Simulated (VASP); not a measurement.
A run of VASP 6.6.1 is set up as follows.

File INCAR:

```
ALGO     = Normal         # electronic algorithm
DIPOL    = 0.5 0.5 0.365
EDIFF    = 1E-6           # SCF threshold, eV
ENCUT    = 520            # plane-wave cutoff, eV
GGA      = PE             # functional
GGA_COMPAT= F            
IDIPOL   = 3            
ISIF     = 2              # what is computed and relaxed
ISMEAR   = 0              # smearing method
IVDW     = 12             # dispersion correction
LASPH    = T              # aspherical terms in the spheres
LCHARG   = F              # write CHGCAR
LDIPOL   = T            
LREAL    = F              # projectors in reciprocal space
LWAVE    = F              # write WAVECAR
NBANDS   = 16             # bands
NELM     = 120            # most SCF steps
NELMDL   = -8           
PREC     = Accurate       # precision mode
SIGMA    = 0.05           # smearing width, eV
```

File KPOINTS:

```
k-points
0
Gamma
  9 9 1
```

Contents of POSCAR:

```
AlN
1.0
    3.1210850460      0.0000000000      0.0000000000
   -1.5605425230      2.7029389372      0.0000000000
    0.0000000000      0.0000000000     17.5000000000
Al N
2 2
Direct
    0.3333333333      0.6666666667      0.2571428571
    0.8333333333      0.6666666667      0.4725714286
    0.6666666667      0.3333333333      0.2571428571
    1.1666666667      0.3333333333      0.4725714286
```

Potentials or basis: VASP PAW PBE potentials, release 64 (Al, N).

Command:

```sh
$ cat potpaw_PBE.64/Al/POTCAR potpaw_PBE.64/N/POTCAR > POTCAR
$ mpirun -np 1 vasp_std > vasp.out
```

(1) Estimate the largest force.

(2) Estimate the dispersion energy per atom.

(3) Estimate the band gap on the k mesh.

Results:

(1) 0.165 eV/Å.

(2) -0.129 eV.

(3) 2.50 eV (least direct gap 3.25 eV).

Caveat: the cell differs from its parent crystal (layers slid over each other).

The PBE+D3(BJ) single point behind this (4 atoms in its input) needed 79 s of wall time on one MPI rank of Intel Xeon Platinum 8488C (Sapphire Rapids). The host was shared, so the time is rough.
